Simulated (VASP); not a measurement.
# GeSO in VASP: further runs, part 2 of 2

VASP 6.6.1.

### 3 Single point, r2SCAN

This run uses another cell than the first one.

POSCAR

```
GeSO
1.0
    3.1581354640      0.0000000000      0.0000000000
   -1.5790677320      2.7350255404      0.0000000000
    0.0000000000      0.0000000000     28.6526853976
Ge O S
1 1 1
Direct
    0.0000000000      0.0000000000      0.3200238476
    0.3333333333      0.6666666667      0.3516694159
    0.6666666667      0.3333333333      0.2706267887
```

INCAR.step1

```
SYSTEM = GeSO
PREC = Accurate
ENCUT = 520
ISMEAR = -1
SIGMA = 0.02
LREAL = .FALSE.
LASPH = .TRUE.
NELM = 100
LDIPOL = .TRUE.
IDIPOL = 3
DIPOL = 0.5 0.5 0.314
NBANDS = 20
GGA = PE
ALGO = Normal
EDIFF = 1E-4
LWAVE = .TRUE.
LCHARG = .FALSE.
```

INCAR.step2

```
SYSTEM = GeSO
PREC = Accurate
ENCUT = 520
EDIFF = 1E-6
ISMEAR = -1
SIGMA = 0.02
LREAL = .FALSE.
LASPH = .TRUE.
NELM = 100
ALGO = Normal
ISIF = 2
LWAVE = .FALSE.
LCHARG = .FALSE.
LDIPOL = .TRUE.
IDIPOL = 3
DIPOL = 0.5 0.5 0.314
METAGGA = R2SCAN
LMIXTAU = .TRUE.
NBANDS = 20
ISTART = 1
```

KPOINTS

```
Automatic mesh
0
G
  12 12 1
  0 0 0
```

Potentials or basis: VASP PAW PBE potentials, release 64 (Ge_d, O, S).

Command:

```console
$ cat potpaw_PBE.64/Ge_d/POTCAR potpaw_PBE.64/O/POTCAR potpaw_PBE.64/S/POTCAR > POTCAR
$ cp INCAR.step1 INCAR
$ mpirun -np 1 vasp_std > vasp.out
$ cp INCAR.step2 INCAR
$ mpirun -np 1 vasp_std > vasp.out
```

OUTCAR:

```text
SYSTEM = GeSO
   PREC = Accurate
   ENCUT = 520
   EDIFF = 1E-6
   ISMEAR = -1
   LREAL = .FALSE.
   LASPH = .TRUE.
   NELM = 100
   ISIF = 2
   METAGGA = R2SCAN
   ISTART = 1

 ion  position               nearest neighbor table
   1  0.000  0.000  0.320-   2 2.04   2 2.04   2 2.04   3 2.31   3 2.31   3 2.31
   2  0.333  0.667  0.352-   1 2.04   1 2.04   1 2.04
   3  0.667  0.333  0.271-   1 2.31   1 2.31   1 2.31

  LATTYP: Found a hexagonal cell.
 ALAT       =     3.1581354640
 C/A-ratio  =     9.0726587647

  Lattice vectors:

 A1 = (   3.1581354640,   0.0000000000,   0.0000000000)
 A2 = (  -1.5790677320,   2.7350255404,   0.0000000000)
 A3 = (   0.0000000000,   0.0000000000,  28.6526853976)

Analysis of symmetry for initial positions (statically):
=====================================================================
 Subroutine PRICEL returns:
 Original cell was already a primitive cell.

 Routine SETGRP: Setting up the symmetry group for a
 hexagonal supercell.

 Subroutine GETGRP returns: Found  6 space group operations
 (whereof  6 operations were pure point group operations)
 out of a pool of 24 trial point group operations.

The static configuration has the point symmetry C_3v.

Analysis of symmetry for dynamics (positions and initial velocities):
=====================================================================
 Subroutine PRICEL returns:
 Original cell was already a primitive cell.

 Routine SETGRP: Setting up the symmetry group for a
 hexagonal supercell.

 Subroutine GETGRP returns: Found  6 space group operations
 (whereof  6 operations were pure point group operations)
 out of a pool of 24 trial point group operations.

The dynamic configuration has the point symmetry C_3v.

 Subroutine INISYM returns: Found  6 space group operations
 (whereof  6 operations are pure point group operations),
 and found     1 'primitive' translations

[... 113 lines left out ...]
  Thomas-Fermi vector in A             =   1.874105
   LORBIT       =      0    0 simple, 1 ext, 2 COOP (PROOUT), +10 PAW based schemes
   METAGGA = R2SCAN    functional components
   LHFCALC =     F    Hartree Fock is set to
   AEXX    =    0.0000 exact exchange contribution
   IVDW    =     0    specifies the selected vdW correction
   LEPSILON=     F    determine dielectric tensor
   LRPA    =     F    only Hartree local field effects (RPA)
 non-spin polarized calculation
  energy-cutoff  :      520.00
  volume of cell :      247.49
 maximum number of plane-waves:      6708
 NGX is ok and might be reduce to    24
   NGX = 11   NGY = 11   NGZ =107

 number of electron      26.0000002 magnetization

 dipolmoment           0.000000      0.000000      0.035889 electrons x Angstroem

 Free energy of the ion-electron system (eV)
  ---------------------------------------------------
  ext. energy  EPLUGINS =         0.00000000
  ---------------------------------------------------
  free energy    TOTEN  =       -29.78710921 eV

  energy without entropy =      -29.78710921  energy(sigma->0) =      -29.78710921

 E-fermi :  -3.8209     XC(G=0):  -2.2233

 val. band max:       -4.2723469708   @ k =   0.0000   0.0000   0.0000
 cond. band min:      -3.2385621939   @ k =   0.0000   0.0000   0.0000
 fundamental gap:      1.0337847770
 Fermi energy:        -3.8209274539

 k-point     1 :       0.0000    0.0000    0.0000
  band No.  band energies     occupation
      1     -30.2433      2.00000
      2     -30.2433      2.00000
      3     -30.2300      2.00000
      4     -30.1730      2.00000
      5     -30.1730      2.00000
      6     -25.0070      2.00000
[... 426 lines left out ...]
     19       7.4955      0.00000
     20       7.6594      0.00000

------------------------ aborting loop because EDIFF is reached ----------------------------------------

 vacuum level on the upper side and lower side of the slab       (xc-potential included)         0.357        -0.382

  FORCE on cell =-STRESS in cart. coord.  units (eV):
  Direction    XX          YY          ZZ          XY          YZ          ZX
  --------------------------------------------------------------------------------------
  -------------------------------------------------------------------------------------
  Total        0.0660491      0.0660491     -0.0256558     -0.0000000      0.0000000      0.0000000
  in kB        0.4275825      0.4275825     -0.1660879     -0.0000000      0.0000000      0.0000000
  external PRESSURE =       0.2296924 kB  Pullay stress =       0.0000000 kB

 VOLUME and BASIS-vectors are now :
 -----------------------------------------------------------------------------
  energy-cutoff  :      520.00
  volume of cell :      247.49
      direct lattice vectors                 reciprocal lattice vectors
     3.158135464  0.000000000  0.000000000     0.316642529  0.182813649  0.000000000
    -1.579067732  2.735025540  0.000000000     0.000000000  0.365627299  0.000000000
     0.000000000  0.000000000 28.652685398     0.000000000  0.000000000  0.034900743

 POSITION                                       TOTAL-FORCE (eV/Angst)
 -----------------------------------------------------------------------------------
      0.00000      0.00000      9.16954        -0.000000      0.000000     -0.038013
     -0.00000      1.82335     10.07627         0.000000      0.000000      0.034136
      1.57907      0.91168      7.75418        -0.000000     -0.000000      0.003877
 -----------------------------------------------------------------------------------
    total drift:                                0.000005     -0.000004      0.004387

  FREE ENERGIE OF THE ION-ELECTRON SYSTEM (eV)
  ---------------------------------------------------
  free  energy   TOTEN  =       -29.7871092093 eV

  energy  without entropy=      -29.7871092093  energy(sigma->0) =      -29.78710921

 vacuum level on the upper side and lower side of the slab         2.384         1.632
```

OUTCAR.step1:

```text
SYSTEM = GeSO
   PREC = Accurate
   ENCUT = 520
   ISMEAR = -1
   LREAL = .FALSE.
   LASPH = .TRUE.
   NELM = 100
[... 658 lines left out ...]
     -0.00000      1.82335     10.07627         0.000000     -0.000000      0.457884
      1.57907      0.91168      7.75418         0.000000     -0.000000     -0.446900
 -----------------------------------------------------------------------------------
    total drift:                               -0.000000     -0.000001     -0.002137

  FREE ENERGIE OF THE ION-ELECTRON SYSTEM (eV)
  ---------------------------------------------------
  free  energy   TOTEN  =       -15.3360405308 eV

  energy  without entropy=      -15.3360405301  energy(sigma->0) =      -15.33604053

 vacuum level on the upper side and lower side of the slab         2.021         1.300
```

OSZICAR.step1:

```text
N       E                     dE             d eps       ncg     rms          rms(c)
DAV:   1     0.232453366241E+03    0.23245E+03   -0.11658E+04   804   0.130E+03
DAV:   2     0.195802820825E+02   -0.21287E+03   -0.20251E+03  1000   0.303E+02
DAV:   3    -0.156848372831E+02   -0.35265E+02   -0.35117E+02  1028   0.133E+02
DAV:   4    -0.168825737200E+02   -0.11977E+01   -0.11963E+01  1048   0.303E+01
DAV:   5    -0.169259177113E+02   -0.43344E-01   -0.43341E-01  1172   0.526E+00    0.112E+01
DAV:   6    -0.155042318417E+02    0.14217E+01   -0.89819E+00  1056   0.354E+01    0.610E+00
DAV:   7    -0.153514246637E+02    0.15281E+00   -0.18529E+00  1028   0.891E+00    0.423E+00
DAV:   8    -0.153419504685E+02    0.94742E-02   -0.48194E-01   940   0.422E+00    0.721E-01
DAV:   9    -0.153371672833E+02    0.47832E-02   -0.36358E-02   948   0.131E+00    0.528E-01
DAV:  10    -0.153360924825E+02    0.10748E-02   -0.58925E-03  1008   0.555E-01    0.203E-01
DAV:  11    -0.153359808859E+02    0.11160E-03   -0.79979E-04   980   0.205E-01    0.109E-01
DAV:  12    -0.153360405308E+02   -0.59645E-04   -0.22319E-04   896   0.136E-01
   1 F= -.15336041E+02 E0= -.15336041E+02  d E =-.695141E-09
```

Run time: 10 min. Hardware: 1 thread of Intel Xeon Platinum 8259CL at 2.50GHz (Skylake/Cascade Lake), shared host; peak memory 0.45 GiB.

What came out:

```yaml
Free_energy: -29.7871 eV
Largest_force: 0.038 eV/Å
Band_gap_on_the_k_mesh: 1.03 eV
```

Forces on the atoms (eV/Å):
```
Ge   0.000  0.000 -0.038
O    0.000  0.000  0.034
S    0.000  0.000  0.004
```

Caveat: the PAW data sets were made with another functional, which shifts forces and pressure a little.

### 4 Single point, r2SCAN

This run uses another cell than the first one.

POSCAR is that of step 3.

INCAR.step1

```
ALGO     = Normal         # electronic algorithm
DIPOL    = 0.5 0.5 0.314
EDIFF    = 1E-4           # SCF threshold, eV
ENCUT    = 520            # plane-wave cutoff, eV
GGA      = PE             # functional
IDIPOL   = 3            
ISMEAR   = 0              # smearing method
LASPH    = True           # aspherical terms in the spheres
LCHARG   = False          # write CHGCAR
LDIPOL   = True         
LREAL    = False          # projectors in reciprocal space
LWAVE    = True           # write WAVECAR
NBANDS   = 20             # bands
NELM     = 60             # most SCF steps
PREC     = Accurate       # precision mode
SIGMA    = 0.01           # smearing width, eV
```

INCAR.step2

```
ALGO     = Normal         # electronic algorithm
DIPOL    = 0.5 0.5 0.314
EDIFF    = 1E-7           # SCF threshold, eV
ENCUT    = 520            # plane-wave cutoff, eV
IDIPOL   = 3            
ISIF     = 2              # what is computed and relaxed
ISMEAR   = 0              # smearing method
ISTART   = 1            
LASPH    = True           # aspherical terms in the spheres
LCHARG   = False          # write CHGCAR
LDIPOL   = True         
LMIXTAU  = True         
LREAL    = False          # projectors in reciprocal space
LWAVE    = False          # write WAVECAR
METAGGA  = R2SCAN         # meta-GGA
NBANDS   = 20             # bands
NELM     = 60             # most SCF steps
PREC     = Accurate       # precision mode
SIGMA    = 0.01           # smearing width, eV
```

KPOINTS

```
k-points
0
Gamma
  12 12 1
```

Potentials or basis: VASP PAW PBE potentials, release 64 (Ge_d, O, S).

Command:

```console
$ cat potpaw_PBE.64/Ge_d/POTCAR potpaw_PBE.64/O/POTCAR potpaw_PBE.64/S/POTCAR > POTCAR
$ cp INCAR.step1 INCAR
$ mpirun -np 1 vasp_std > vasp.out
$ cp INCAR.step2 INCAR
$ mpirun -np 1 vasp_std > vasp.out
```

OUTCAR:

```text
EDIFF = 1E-7
   ENCUT = 520
   ISIF = 2
   ISMEAR = 0
   ISTART = 1
   LASPH = True
   LREAL = False
   METAGGA = R2SCAN
   NELM = 60
   PREC = Accurate

 ion  position               nearest neighbor table
   1  0.000  0.000  0.320-   2 2.04   2 2.04   2 2.04   3 2.31   3 2.31   3 2.31
   2  0.333  0.667  0.352-   1 2.04   1 2.04   1 2.04
   3  0.667  0.333  0.271-   1 2.31   1 2.31   1 2.31

  LATTYP: Found a hexagonal cell.
 ALAT       =     3.1581354640
 C/A-ratio  =     9.0726587647

[... 628 lines left out ...]
  Direction    XX          YY          ZZ          XY          YZ          ZX
  --------------------------------------------------------------------------------------
  -------------------------------------------------------------------------------------
  Total        0.0659794      0.0659794     -0.0257404      0.0000000     -0.0000000      0.0000000
  in kB        0.4271317      0.4271317     -0.1666358      0.0000000     -0.0000000      0.0000000
  external PRESSURE =       0.2292092 kB  Pullay stress =       0.0000000 kB

 VOLUME and BASIS-vectors are now :
 -----------------------------------------------------------------------------
  energy-cutoff  :      520.00
  volume of cell :      247.49
      direct lattice vectors                 reciprocal lattice vectors
     3.158135464  0.000000000  0.000000000     0.316642529  0.182813649  0.000000000
    -1.579067732  2.735025540  0.000000000     0.000000000  0.365627299  0.000000000
     0.000000000  0.000000000 28.652685398     0.000000000  0.000000000  0.034900743

 POSITION                                       TOTAL-FORCE (eV/Angst)
 -----------------------------------------------------------------------------------
      0.00000      0.00000      9.16954         0.000000      0.000000     -0.038042
     -0.00000      1.82335     10.07627        -0.000000     -0.000000      0.034162
      1.57907      0.91168      7.75418        -0.000000     -0.000000      0.003880
 -----------------------------------------------------------------------------------
    total drift:                                0.000005     -0.000004      0.004218

  FREE ENERGIE OF THE ION-ELECTRON SYSTEM (eV)
  ---------------------------------------------------
  free  energy   TOTEN  =       -29.7871097005 eV

  energy  without entropy=      -29.7871097005  energy(sigma->0) =      -29.78710970

 vacuum level on the upper side and lower side of the slab         2.386         1.634
```

OSZICAR.step1:

```text
N       E                     dE             d eps       ncg     rms          rms(c)
DAV:   1     0.232454708980E+03    0.23245E+03   -0.11658E+04   804   0.130E+03
DAV:   2     0.195808876910E+02   -0.21287E+03   -0.20249E+03  1000   0.303E+02
DAV:   3    -0.156848372832E+02   -0.35266E+02   -0.35117E+02  1028   0.133E+02
DAV:   4    -0.168825737200E+02   -0.11977E+01   -0.11963E+01  1048   0.303E+01
DAV:   5    -0.169259177113E+02   -0.43344E-01   -0.43341E-01  1172   0.526E+00    0.112E+01
DAV:   6    -0.155042318416E+02    0.14217E+01   -0.89819E+00  1056   0.354E+01    0.610E+00
DAV:   7    -0.153514246637E+02    0.15281E+00   -0.18529E+00  1028   0.891E+00    0.423E+00
DAV:   8    -0.153419504683E+02    0.94742E-02   -0.48194E-01   940   0.422E+00    0.721E-01
DAV:   9    -0.153371672837E+02    0.47832E-02   -0.36358E-02   948   0.131E+00    0.528E-01
DAV:  10    -0.153360924827E+02    0.10748E-02   -0.58925E-03  1008   0.555E-01    0.203E-01
DAV:  11    -0.153359808862E+02    0.11160E-03   -0.79979E-04   980   0.205E-01    0.109E-01
DAV:  12    -0.153360405306E+02   -0.59644E-04   -0.22319E-04   896   0.136E-01
   1 F= -.15336041E+02 E0= -.15336041E+02  d E =-.497906E-79
```

Wall time 12 min (1 thread of Intel Xeon Platinum 8259CL at 2.50GHz (Skylake/Cascade Lake), shared host); peak memory 0.45 GiB.

Results:

- Free energy: -29.7871 eV
- Largest force: 0.038 eV/Å
- Band gap on the k mesh: 1.03 eV

Forces in eV/Å, atoms in the order of the input:
```
Ge   0.000  0.000 -0.038
O    0.000  0.000  0.034
S    0.000  0.000  0.004
```

Caveat: the PAW data sets were made with another functional, which shifts forces and pressure a little.

### 5 Summary

```tsv
level	cell	smearing	gap on the mesh (eV)	largest force (eV/Å)
PBE	a = 3.191, b = 3.191, c = 28.653 Å, angles 90.0, 90.0, 120.0°, 3 atoms, atomic positions A	fermi-dirac 0.02 eV	0.59	0.06
r2SCAN	a = 3.158, b = 3.158, c = 28.653 Å, angles 90.0, 90.0, 120.0°, 3 atoms, atomic positions B	fermi-dirac 0.02 eV	1.03	0.04
r2SCAN	a = 3.158, b = 3.158, c = 28.653 Å, angles 90.0, 90.0, 120.0°, 3 atoms, atomic positions B	gaussian 0.01 eV	1.03	0.04
```

Alike in all rows: task single point; potentials or basis VASP PAW PBE potentials, release 64 (Ge_d, O, S); no spin polarisation; k mesh 12 × 12 × 1; cutoff (eV) 520.

Caveats: the PAW data sets were made with another functional, which shifts forces and pressure a little (at least some runs); semilocal functionals underestimate gaps, and a narrow one can read as zero (at least some runs).

Absolute energies hang on the potentials; compare differences alone.
